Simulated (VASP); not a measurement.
# Sn7BO15 (a cell with a defect) in VASP: a series of runs

Runs on Sn7BO15 (a cell with a defect). Level: PBE. Tasks: single point.

Everything below comes from runs of VASP 6.6.1. Logs are shortened: lines on timing, memory, paths and dates and some standing lists are left out, and cuts for length are marked.

## (1) The cell of the first run

The cell holds a defect, 23 atoms: a = 6.827 Å, b = 6.827 Å, c = 6.476 Å, α = 90.00°, β = 90.00°, γ = 90.00°.

## (2) Single point, PBE

Input file INCAR:

```
SYSTEM = Sn7BO15
  PREC = Accurate
  ENCUT = 520
  EDIFF = 1E-6
  ISMEAR = -1
  SIGMA = 0.01
  LREAL = .FALSE.
  LASPH = .TRUE.
  NELM = 120
  ALGO = Normal
  ISIF = 2
  LWAVE = .FALSE.
  LCHARG = .FALSE.
  GGA = PE
  NBANDS = 112
  NELECT = 192.0
  GGA_COMPAT = .FALSE.
```

Input file KPOINTS:

```
Automatic mesh
0
G
  1 1 1
  0 0 0
```

Input file POSCAR:

```
Sn7BO15
1.0
    4.8274600320      4.8274600320      0.0000000000
   -4.8274600320      4.8274600320      0.0000000000
    0.0000000000      0.0000000000      6.4759066843
Sn O B
7 15 1
Direct
    0.0068534375      0.4999656008      0.2558263415
    0.4948298588      0.0011974896      0.2714917502
   -0.0013727842      0.0009403892      0.0159801124
    0.5014426657      0.5006172161     -0.0359004962
   -0.0211708261      0.5017274395      0.7401801677
    0.5046182071      0.0003380708      0.7692515840
    0.0000138631      0.0004967595      0.5153368126
    0.0001909707      0.8060153627      0.2666362873
    0.4918282501      0.3303318284      0.2568381581
    0.0013489276      0.1943212053      0.2660363903
    0.4919337338      0.6708116224      0.2566934096
    0.3053950746      0.0011092520      0.0240314985
    0.8075114145      0.5019211978      0.0112292883
    0.1883501703      0.4993421159     -0.0108697479
    0.6937913416     -0.0005996173      0.0327337982
   -0.0019369327      0.8125626774      0.7648689814
    0.5252228271      0.2910791457      0.7553013307
    0.0015973878      0.1901572559      0.7635801511
    0.5217264285      0.7095530542      0.7546901172
    0.3048871403      0.0006825340      0.5145620329
    0.2471308364      0.5007258976      0.4640936185
    0.6949770425      0.0003009126      0.5058770952
    0.4159689887      0.5005983058      0.3509198915
```

Potentials or basis: VASP PAW PBE potentials, release 64 (Sn_d, O, B).

On the command line:

```bash
cat potpaw_PBE.64/Sn_d/POTCAR potpaw_PBE.64/O/POTCAR potpaw_PBE.64/B/POTCAR > POTCAR
mpirun -np 1 vasp_gam > vasp.out
```

OUTCAR:

```text
SYSTEM = Sn7BO15
   PREC = Accurate
   ENCUT = 520
   EDIFF = 1E-6
   ISMEAR = -1
   LREAL = .FALSE.
   LASPH = .TRUE.
   NELM = 120
   ISIF = 2
   GGA = PE
   NELECT = 192.0

 ion  position               nearest neighbor table
   1  0.007  0.500  0.256-  10 2.09  13 2.09   8 2.09  21 2.12  14 2.13  23 2.86   5 3.14   5 3.34
                             3 3.74   3 3.76
   2  0.495  0.001  0.271-  20 2.04  22 2.04  15 2.06  12 2.06   9 2.25  11 2.26   6 3.22   6 3.25
                             7 3.73
   3  0.999  0.001  0.016-  16 2.07  18 2.08  15 2.08  10 2.09  12 2.09   8 2.10   7 3.23   7 3.24
                             6 3.73   1 3.74   1 3.76
   4  0.501  0.501  0.964-  19 1.97  17 1.98  13 2.11  14 2.14  11 2.22   9 2.22  23 2.57   5 3.57
                             6 3.64   6 3.64
   5  0.979  0.502  0.740-  13 2.11  16 2.13  18 2.14  14 2.16  21 2.56   1 3.14   1 3.34   4 3.57
                             7 3.71   7 3.72
   6  0.505  0.000  0.769-  19 1.99  17 1.99  12 2.14  15 2.14  20 2.14  22 2.14   2 3.22   2 3.25
                             4 3.64   4 3.64   3 3.73
   7  0.000  0.000  0.515-  16 2.06  18 2.06  20 2.08  22 2.08   8 2.09  10 2.09   3 3.23   3 3.24
                             5 3.71   5 3.72   2 3.73
   8  0.000  0.806  0.267-   7 2.09   1 2.09   3 2.10
   9  0.492  0.330  0.257-  23 1.41   4 2.22   2 2.25
  10  0.001  0.194  0.266-   7 2.09   1 2.09   3 2.09
  11  0.492  0.671  0.257-  23 1.41   4 2.22   2 2.26
  12  0.305  0.001  0.024-   2 2.06   3 2.09   6 2.14
  13  0.808  0.502  0.011-   1 2.09   5 2.11   4 2.11
  14  0.188  0.499  0.989-   1 2.13   4 2.14   5 2.16
  15  0.694  0.999  0.033-   2 2.06   3 2.08   6 2.14
  16  0.998  0.813  0.765-   7 2.06   3 2.07   5 2.13
  17  0.525  0.291  0.755-   4 1.98   6 1.99
  18  0.002  0.190  0.764-   7 2.06   3 2.08   5 2.14
  19  0.522  0.710  0.755-   4 1.97   6 1.99
  20  0.305  0.001  0.515-   2 2.04   7 2.08   6 2.14
  21  0.247  0.501  0.464-  23 1.37   1 2.12   5 2.56
  22  0.695  0.000  0.506-   2 2.04   7 2.08   6 2.14
  23  0.416  0.501  0.351-  21 1.37   9 1.41  11 1.41   4 2.57   1 2.86

  LATTYP: Found a simple tetragonal cell.
 ALAT       =     6.8270594491
 C/A-ratio  =     0.9485645661

  Lattice vectors:

 A1 = (   4.8274600320,   4.8274600320,   0.0000000000)
 A2 = (  -4.8274600320,   4.8274600320,   0.0000000000)
 A3 = (   0.0000000000,   0.0000000000,   6.4759066843)

Analysis of symmetry for initial positions (statically):
=====================================================================
 Subroutine PRICEL returns:
 Original cell was already a primitive cell.

 Routine SETGRP: Setting up the symmetry group for a
 simple tetragonal supercell.

 Subroutine GETGRP returns: Found  1 space group operations
 (whereof  1 operations were pure point group operations)
 out of a pool of 16 trial point group operations.

The static configuration has the point symmetry C_1 .

Analysis of symmetry for dynamics (positions and initial velocities):
=====================================================================
 Subroutine PRICEL returns:
 Original cell was already a primitive cell.

 Routine SETGRP: Setting up the symmetry group for a
 simple tetragonal supercell.

 Subroutine GETGRP returns: Found  1 space group operations
 (whereof  1 operations were pure point group operations)
 out of a pool of 16 trial point group operations.

The dynamic configuration has the point symmetry C_1 .

 Subroutine INISYM returns: Found  1 space group operations
 (whereof  1 operations are pure point group operations),
 and found     1 'primitive' translations

----------------------------------------------------------------------------------------

                                     Primitive cell

  volume of cell :     301.8339

  direct lattice vectors                    reciprocal lattice vectors
     4.827460032  4.827460032  0.000000000     0.103574136  0.103574136  0.000000000
    -4.827460032  4.827460032  0.000000000    -0.103574136  0.103574136  0.000000000
     0.000000000  0.000000000  6.475906684     0.000000000  0.000000000  0.154418531

  length of vectors
     6.827059449  6.827059449  6.475906684     0.146475947  0.146475947  0.154418531

  position of ions in fractional coordinates (direct lattice)
     0.006853437  0.499965601  0.255826341
     0.494829859  0.001197490  0.271491750
     0.998627216  0.000940389  0.015980112
     0.501442666  0.500617216  0.964099504
     0.978829174  0.501727440  0.740180168
     0.504618207  0.000338071  0.769251584
[... 15 lines left out ...]
     0.694977042  0.000300913  0.505877095
     0.415968989  0.500598306  0.350919891

  ion indices of the primitive-cell ions
   primitive index   ion index
                 1           1
                 2           2
                 3           3
                 4           4
                 5           5
                 6           6
[... 15 lines left out ...]
                22          22
                23          23

----------------------------------------------------------------------------------------

 KPOINTS: Automatic mesh

Automatic generation of k-mesh.
 Grid dimensions read from file:
 generate k-points for:    1    1    1

 Generating k-lattice:

  Cartesian coordinates                     Fractional coordinates (reciprocal lattice)
     0.103574136  0.103574136  0.000000000     1.000000000  0.000000000  0.000000000
    -0.103574136  0.103574136  0.000000000     0.000000000  1.000000000  0.000000000
     0.000000000  0.000000000  0.154418531     0.000000000  0.000000000  1.000000000

  Length of vectors
     0.146475947  0.146475947  0.154418531

  Shift w.r.t. Gamma in fractional coordinates (k-lattice)
     0.000000000  0.000000000  0.000000000

 Subroutine IBZKPT returns following result:
 ===========================================

 Found      1 irreducible k-points:

 Following reciprocal coordinates:
            Coordinates               Weight
  0.000000  0.000000  0.000000      1.000000
   k-points           NKPTS =      1   k-points in BZ     NKDIM =      1   number of bands    NBANDS=    112
   number of dos      NEDOS =    301   number of ions     NIONS =     23
   total plane-waves  NPLWV = 139968
   dimension x,y,z NGX =    54 NGY =   54 NGZ =   48
   dimension x,y,z NGXF=   108 NGYF=  108 NGZF=   96
   ions per type =               7  15   1
   NGX,Y,Z   is equivalent  to a cutoff of  13.15, 13.15, 12.32 a.u.
   NGXF,Y,Z  is equivalent  to a cutoff of  26.30, 26.30, 24.64 a.u.
 SYSTEM =  Sn7BO15
   PREC   = accura    normal or accurate (medium, high low for compatibility)
   ISTART =      0    job   : 0-new  1-cont  2-samecut
   ICHARG =      2    charge: 1-file 2-atom 10-const
   ISPIN  =      1    spin polarized calculation?
   LNONCOLLINEAR =      F non collinear calculations
   LSORBIT =      F    spin-orbit coupling
   LASPH  =      T    aspherical Exc in radial PAW
   ENCUT  =  520.0 eV  38.22 Ry    6.18 a.u.  12.69 12.69 12.04*2*pi/ulx,y,z
   NELM   =    120;   NELMIN=  2; NELMDL= -5     # of ELM steps
   EDIFF  = 0.1E-05   stopping-criterion for ELM
   LREAL  =      F    real-space projection
   EDIFFG = 0.1E-04   stopping-criterion for IOM
   NSW    =      0    number of steps for IOM
   IBRION =     -1    ionic relax: 0-MD 1-quasi-New 2-CG
   NFREE  =      0    steps in history (QN), initial steepest desc. (CG)
   ISIF   =      2    stress and relaxation
   ISYM   =      2    0-nonsym 1-usesym 2-fastsym
   POTIM  = 0.5000    time-step for ionic-motion
   TEBEG  =    0.0;   TEEND  =   0.0 temperature during run
   PSTRESS=    0.0 pullay stress
   NELECT =     192.0000    total number of electrons
   NUPDOWN=      -1.0000    fix difference up-down
   EMIN   =  10.00;   EMAX   =-10.00  energy-range for DOS
   EFERMI =   0.00;   METHOD = LEGACY
   ISMEAR =    -1;   SIGMA  =   0.01  broadening in eV -4-tet -1-fermi 0-gaus
   EFERMI_NEDOS =   21; number of points for ismear=-14 and -15
   IALGO  =     38    algorithm
   IMIX   =      4    mixing-type and parameters
     AMIX     =   0.40;   BMIX     =  1.00
     AMIX_MAG =   1.60;   BMIX_MAG =  1.00
  volume/ion in A,a.u.               =      13.12        88.56
  Fermi-wavevector in a.u.,A,eV,Ry     =   1.407946  2.660632 26.970982  1.982311
  Thomas-Fermi vector in A             =   2.530153
   LORBIT       =      0    0 simple, 1 ext, 2 COOP (PROOUT), +10 PAW based schemes
   GGA     = PE    functional components
   LHFCALC =     F    Hartree Fock is set to
   AEXX    =    0.0000 exact exchange contribution
   IVDW    =     0    specifies the selected vdW correction
   LEPSILON=     F    determine dielectric tensor
   LRPA    =     F    only Hartree local field effects (RPA)
 non-spin polarized calculation
  energy-cutoff  :      520.00
  volume of cell :      301.83
 maximum number of plane-waves:      4061
 NGX is ok and might be reduce to    50

 number of electron     192.0000065 magnetization

 Free energy of the ion-electron system (eV)
  ---------------------------------------------------
  ext. energy  EPLUGINS =         0.00000000
  ---------------------------------------------------
  free energy    TOTEN  =      -136.97848152 eV

  energy without entropy =     -136.97848152  energy(sigma->0) =     -136.97848152

 E-fermi :   5.1464     XC(G=0): -10.5636

 val. band max:        4.8726217707   @ k =   0.0000   0.0000   0.0000
 cond. band min:       6.7995243035   @ k =   0.0000   0.0000   0.0000
 fundamental gap:      1.9269025329
 Fermi energy:         5.1463714951

 k-point     1 :       0.0000    0.0000    0.0000
  band No.  band energies     occupation
      1     -16.5677      2.00000
      2     -16.4554      2.00000
      3     -16.4155      2.00000
      4     -16.3130      2.00000
      5     -16.3049      2.00000
      6     -16.1381      2.00000
[... 100 lines left out ...]
    107      11.7650      0.00000
    108      12.4481      0.00000
 [bands above 108 left out]

------------------------ aborting loop because EDIFF is reached ----------------------------------------

  FORCE on cell =-STRESS in cart. coord.  units (eV):
  Direction    XX          YY          ZZ          XY          YZ          ZX
  --------------------------------------------------------------------------------------
  -------------------------------------------------------------------------------------
  Total       15.5676655     15.5733900     13.3504660     -0.3247617     -0.0073247     -0.1586743
  in kB       82.6353980     82.6657841     70.8661856     -1.7238817     -0.0388807     -0.8422658
  external PRESSURE =      78.7224559 kB  Pullay stress =       0.0000000 kB

 VOLUME and BASIS-vectors are now :
 -----------------------------------------------------------------------------
  energy-cutoff  :      520.00
  volume of cell :      301.83
      direct lattice vectors                 reciprocal lattice vectors
     4.827460032  4.827460032  0.000000000     0.103574136  0.103574136  0.000000000
    -4.827460032  4.827460032  0.000000000    -0.103574136  0.103574136  0.000000000
     0.000000000  0.000000000  6.475906684     0.000000000  0.000000000  0.154418531

 POSITION                                       TOTAL-FORCE (eV/Angst)
 -----------------------------------------------------------------------------------
     -2.38048      2.44665      1.65671         0.058676      0.149993     -0.811990
      2.38299      2.39455      1.75816        -0.013505     -0.065759     -0.121853
      4.81629      4.82537      0.10349         0.039230      0.044498      0.204878
      0.00398      4.83740      6.24342        -0.062046     -0.076416      0.078578
      2.30319      7.14733      4.79334         0.282905      0.158303      1.051829
      2.43439      2.43766      4.98160        -0.047893     -0.032968      0.041846
[... 15 lines left out ...]
      3.35352      3.35643      3.27601         0.049744      0.063404      0.181153
     -0.40854      4.42469      2.27252         0.187247      0.245117     -0.217079
 -----------------------------------------------------------------------------------
    total drift:                                0.001586     -0.001031      0.000649

  FREE ENERGIE OF THE ION-ELECTRON SYSTEM (eV)
  ---------------------------------------------------
  free  energy   TOTEN  =      -136.9784815167 eV

  energy  without entropy=     -136.9784815167  energy(sigma->0) =     -136.97848152
```

It took 65 s on 1 thread of Intel Xeon (Emerald Rapids), shared host; peak memory 0.33 GiB.

What came out:

| Quantity | Value |
| --- | --- |
| Free energy | -136.9785 eV |
| Largest force | 1.101 eV/Å |

Forces in eV/Å, atoms in the order of the input:
```
Sn   0.059  0.150 -0.812
Sn  -0.014 -0.066 -0.122
Sn   0.039  0.044  0.205
Sn  -0.062 -0.076  0.079
Sn   0.283  0.158  1.052
Sn  -0.048 -0.033  0.042
Sn   0.033  0.053 -0.159
O    0.231 -0.263  0.195
O   -0.256  0.089 -0.153
O   -0.334  0.231  0.228
O    0.089 -0.297 -0.148
O   -0.087 -0.098 -0.029
O    0.321  0.273 -0.017
O   -0.196 -0.146 -0.145
O    0.018  0.059 -0.067
O    0.445 -0.567 -0.398
O    0.101  0.144  0.135
O   -0.574  0.349 -0.331
O    0.120  0.108  0.122
O   -0.045 -0.048  0.070
O   -0.359 -0.374  0.288
O    0.050  0.063  0.181
B    0.187  0.245 -0.217
```

Levels at points of the mesh, in eV from the Fermi level:
```
           k point  band 92  band 93  band 94  band 95  band 96  band 97  band 98  band 99  band 100  band 101
(0.00, 0.00, 0.00)    -1.18    -0.96    -0.72    -0.70    -0.27     1.65     2.12     3.52      4.11      4.48
```

Caveat: the k points lie up to 0.97 Å⁻¹ apart, too coarse for converged energies, forces and pressures; the cell carries a net charge on a neutralising background, which shifts energy and pressure; the cell is charged against a uniform background, so pressure and absolute levels hang on convention; spin-orbit coupling is left out, which moves the levels of the heavy elements.

(Part 1 of 2 ends here.)
